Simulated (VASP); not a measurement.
# ZrN (Fm-3m) in VASP: further runs

Runs on ZrN. Level: PBE. Tasks: single point.

Everything below comes from runs of VASP 6.6.1. Logs are shortened: lines on timing, memory, paths and dates and some standing lists are left out, and cuts for length are marked.

### Step 1. The cell of the first run

The structure is cubic, space group Fm-3m (No. 225). The conventional cell has a = 4.685 Å, b = 4.685 Å, c = 4.685 Å, α = 90.00°, β = 90.00°, γ = 90.00°. Zr (site symmetry m-3m) has 6 N at 2.34 Å within 3.1 Å. N (site symmetry m-3m) has 6 Zr at 2.34 Å within 3.1 Å.

### Step 2. Single point, PBE, collinear spin (12.86 Å³/atom)

File INCAR:

```
SYSTEM = ZrN
ALGO = Normal
EDIFF = 1E-6
ENCUT = 600
GGA = PE
GGA_COMPAT = .False.
ISIF = 2
ISMEAR = 0
ISPIN = 2
LASPH = .True.
LCHARG = .False.
LMAXMIX = 4
LORBIT = 11
LREAL = .False.
LWAVE = .False.
MAGMOM = 0.4 0
NBANDS = 20
NELM = 200
NUPDOWN = 0.4
PREC = Accurate
SIGMA = 0.15
```

File KPOINTS:

```
k-points
0
Gamma
  18 18 18
  0 0 0
```

File POSCAR:

```
ZrN
1.0
    0.0000000000      2.3425598402      2.3425598402
    2.3425598402      0.0000000000      2.3425598402
    2.3425598402      2.3425598402      0.0000000000
Zr N
1 1
Direct
    0.0000000000      0.0000000000      0.0000000000
    0.5000000000      0.5000000000      0.5000000000
```

Potentials or basis: VASP PAW PBE potentials, release 64 (Zr_sv, N).

On the command line:

```sh
$ cat potpaw_PBE.64/Zr_sv/POTCAR potpaw_PBE.64/N/POTCAR > POTCAR
$ mpirun -np 1 vasp_std > vasp.out
```

OUTCAR:

```text
SYSTEM = ZrN
   EDIFF = 1E-6
   ENCUT = 600
   GGA = PE
   ISIF = 2
   ISMEAR = 0
   ISPIN = 2
   LASPH = .True.
   LORBIT = 11
   LREAL = .False.
   NELM = 200
   NUPDOWN = 0.4
   PREC = Accurate

 ion  position               nearest neighbor table
   1  0.000  0.000  0.000-   2 2.34   2 2.34   2 2.34   2 2.34   2 2.34   2 2.34
   2  0.500  0.500  0.500-   1 2.34   1 2.34   1 2.34   1 2.34   1 2.34   1 2.34

  LATTYP: Found a face centered cubic cell.
 ALAT       =     4.6851196804

  Lattice vectors:

 A1 = (   0.0000000000,   2.3425598402,   2.3425598402)
 A2 = (   2.3425598402,   0.0000000000,   2.3425598402)
 A3 = (   2.3425598402,   2.3425598402,   0.0000000000)

Analysis of symmetry for initial positions (statically):
=====================================================================
 Subroutine PRICEL returns:
 Original cell was already a primitive cell.

 Routine SETGRP: Setting up the symmetry group for a
 face centered cubic supercell.

 Subroutine GETGRP returns: Found 48 space group operations
 (whereof 48 operations were pure point group operations)
 out of a pool of 48 trial point group operations.

The static configuration has the point symmetry O_h .

Analysis of symmetry for dynamics (positions and initial velocities):
=====================================================================
 Subroutine PRICEL returns:
 Original cell was already a primitive cell.

 Routine SETGRP: Setting up the symmetry group for a
 face centered cubic supercell.

 Subroutine GETGRP returns: Found 48 space group operations
 (whereof 48 operations were pure point group operations)
 out of a pool of 48 trial point group operations.

The dynamic configuration has the point symmetry O_h .

Analysis of structural, dynamic, and magnetic symmetry:
=====================================================================
 Subroutine PRICEL returns:
 Original cell was already a primitive cell.

 Routine SETGRP: Setting up the symmetry group for a
 face centered cubic supercell.

 Subroutine GETGRP returns: Found 48 space group operations
 (whereof 48 operations were pure point group operations)
 out of a pool of 48 trial point group operations.

The overall configuration has the point symmetry O_h .

 Subroutine INISYM returns: Found 48 space group operations
 (whereof 48 operations are pure point group operations),
 and found     1 'primitive' translations

----------------------------------------------------------------------------------------
[... 115 lines left out ...]
  Fermi-wavevector in a.u.,A,eV,Ry     =   1.426233  2.695189 27.676158  2.034140
  Thomas-Fermi vector in A             =   2.546532
   LORBIT       =     11    0 simple, 1 ext, 2 COOP (PROOUT), +10 PAW based schemes
   GGA     = PE    functional components
   LHFCALC =     F    Hartree Fock is set to
   AEXX    =    0.0000 exact exchange contribution
   IVDW    =     0    specifies the selected vdW correction
   LEPSILON=     F    determine dielectric tensor
   LRPA    =     F    only Hartree local field effects (RPA)
 spin polarized calculation
 Gauss-broadening in eV      SIGMA  =   0.15
  energy-cutoff  :      600.00
  volume of cell :       25.71
 maximum number of plane-waves:       881
   NGX = 13   NGY = 13   NGZ = 13

 number of electron      16.9999999 magnetization       0.4000000

 Free energy of the ion-electron system (eV)
  ---------------------------------------------------
  ext. energy  EPLUGINS =         0.00000000
  ---------------------------------------------------
  free energy    TOTEN  =       -20.23358829 eV

  energy without entropy =      -20.22568639  energy(sigma->0) =      -20.22963734

 E-fermi :  10.6743     XC(G=0): -12.1618

 val. band max:       11.5281741381   @ k =  -0.3333   0.3889   0.1667
 cond. band min:      10.6761664951   @ k =  -0.3889   0.4444   0.1667
 fundamental gap:     -0.8520076430
 Fermi energy:        11.5455649263

 spin component 1

 k-point     1 :       0.0000    0.0000    0.0000
  band No.  band energies     occupation
      1     -38.6853      1.00000
      2     -16.3777      1.00000
      3     -16.3777      1.00000
      4     -16.3777      1.00000
      5      -4.8856      1.00000
      6       8.5525      1.00000
[... 541 lines left out ...]
     19      33.3228      0.00000
     20      34.4627      0.00000

 [... further k-points ...]

 spin component 2

 k-point     1 :       0.0000    0.0000    0.0000
  band No.  band energies     occupation
      1     -38.5369      1.00000
      2     -16.2032      1.00000
      3     -16.2032      1.00000
      4     -16.2032      1.00000
      5      -4.7824      1.00000
      6       8.6261      1.00000
[... 541 lines left out ...]
     19      33.4969      0.00000
     20      34.6259      0.00000

 [... further k-points ...]

------------------------ aborting loop because EDIFF is reached ----------------------------------------

  FORCE on cell =-STRESS in cart. coord.  units (eV):
  Direction    XX          YY          ZZ          XY          YZ          ZX
  --------------------------------------------------------------------------------------
  -------------------------------------------------------------------------------------
  Total       -1.9041824     -1.9041824     -1.9041824      0.0000000      0.0000000      0.0000000
  in kB     -118.6634710   -118.6634710   -118.6634710      0.0000000      0.0000000      0.0000000
  external PRESSURE =    -118.6634710 kB  Pullay stress =       0.0000000 kB

 VOLUME and BASIS-vectors are now :
 -----------------------------------------------------------------------------
  energy-cutoff  :      600.00
  volume of cell :       25.71
      direct lattice vectors                 reciprocal lattice vectors
     0.000000000  2.342559840  2.342559840    -0.213441719  0.213441719  0.213441719
     2.342559840  0.000000000  2.342559840     0.213441719 -0.213441719  0.213441719
     2.342559840  2.342559840  0.000000000     0.213441719  0.213441719 -0.213441719

 POSITION                                       TOTAL-FORCE (eV/Angst)
 -----------------------------------------------------------------------------------
      0.00000      0.00000      0.00000         0.000000      0.000000      0.000000
      2.34256      2.34256      2.34256         0.000000      0.000000      0.000000
 -----------------------------------------------------------------------------------
    total drift:                                0.000000      0.000000      0.000000

  FREE ENERGIE OF THE ION-ELECTRON SYSTEM (eV)
  ---------------------------------------------------
  free  energy   TOTEN  =       -20.2335882873 eV

  energy  without entropy=      -20.2256863947  energy(sigma->0) =      -20.22963734

 total charge

# of ion       s       p       d       tot
------------------------------------------
    1        2.150   6.014   1.596   9.760
    2        1.235   2.427   0.000   3.662
--------------------------------------------------
tot          3.385   8.440   1.596  13.422

 magnetization (x)

# of ion       s       p       d       tot
------------------------------------------
    1        0.003   0.001   0.231   0.235
    2        0.001   0.030   0.000   0.031
--------------------------------------------------
tot          0.004   0.032   0.231   0.266
```

OSZICAR:

```text
N       E                     dE             d eps       ncg     rms          rms(c)
DAV:   1     0.130451273533E+03    0.13045E+03   -0.95230E+03 15600   0.940E+02
DAV:   2    -0.181137620915E+02   -0.14857E+03   -0.13953E+03 18084   0.281E+02
DAV:   3    -0.236185894722E+02   -0.55048E+01   -0.54254E+01 23176   0.491E+01
DAV:   4    -0.237186159212E+02   -0.10003E+00   -0.99940E-01 18944   0.533E+00
DAV:   5    -0.237197412217E+02   -0.11253E-02   -0.11253E-02 21244   0.443E-01    0.194E+01
DAV:   6    -0.204381221780E+02    0.32816E+01   -0.45331E+00 18908   0.205E+01    0.739E+00
DAV:   7    -0.202704555571E+02    0.16767E+00   -0.52079E-01 18228   0.594E+00    0.592E+00
DAV:   8    -0.202491047980E+02    0.21351E-01   -0.22529E-01 18992   0.377E+00    0.328E+00
DAV:   9    -0.202333220743E+02    0.15783E-01   -0.29529E-02 18264   0.152E+00    0.417E-01
DAV:  10    -0.202335960226E+02   -0.27395E-03   -0.14660E-03 22884   0.290E-01    0.431E-01
DAV:  11    -0.202335947722E+02    0.12504E-05   -0.47112E-04 21476   0.185E-01    0.912E-02
DAV:  12    -0.202335870613E+02    0.77110E-05   -0.21357E-05 18144   0.381E-02    0.250E-02
DAV:  13    -0.202335883745E+02   -0.13133E-05   -0.24364E-06 18156   0.129E-02    0.112E-02
DAV:  14    -0.202335882873E+02    0.87239E-07   -0.39251E-07 10280   0.504E-03
   1 F= -.20233588E+02 E0= -.20229637E+02  d E =-.790189E-02  mag=     0.4000
```

Wall time 6.3 min (1 thread of Oxide Virtual Turin-like, shared host); peak memory 0.28 GiB.

What came out:

| Quantity | Value |
| --- | --- |
| Free energy | -20.2336 eV |
| Pressure | -11.9 GPa |
| Net moment | 0.40 μB per cell |
| Site moments | Zr +0.23; N +0.03 μB |
| Valence electrons inside the program's atomic spheres | Zr 9.76; N 3.66 |

Caveat: the cell stands under tension; the total moment is fixed, so each spin has its own Fermi level and the state may be an excited one.

### Step 3. Single point, PBE, collinear spin (12.86 Å³/atom)

File INCAR:

```
SYSTEM = ZrN
PREC = Accurate
ENCUT = 600
EDIFF = 1E-6
ISMEAR = 0
SIGMA = 0.15
LREAL = .False.
LASPH = .True.
NELM = 200
ALGO = Normal
ISIF = 2
LWAVE = .False.
LCHARG = .False.
ISPIN = 2
MAGMOM = 0.5 0
LORBIT = 11
NUPDOWN = 0.5
LMAXMIX = 4
GGA = PE
NBANDS = 20
GGA_COMPAT = .False.
```

File KPOINTS:

```
regular mesh
0
Gamma
  18 18 18
  0 0 0
```

POSCAR is that of step 2.

Potentials or basis: VASP PAW PBE potentials, release 64 (Zr_sv, N).

On the command line:

```sh
$ cat potpaw_PBE.64/Zr_sv/POTCAR potpaw_PBE.64/N/POTCAR > POTCAR
$ mpirun -np 1 vasp_std > vasp.out
```

Run time: 5.9 min. Hardware: 1 thread of Oxide Virtual Turin-like, shared host; peak memory 0.28 GiB.

The run converged. Its results:

- Free energy: -20.1838 eV
- Pressure: -11.4 GPa
- Net moment: 0.50 μB per cell
- Site moments: Zr +0.29; N +0.04 μB
- Valence electrons inside the program's atomic spheres: Zr 9.76; N 3.66

Caveat: the cell stands under tension; the total moment is fixed, so each spin has its own Fermi level and the state may be an excited one.
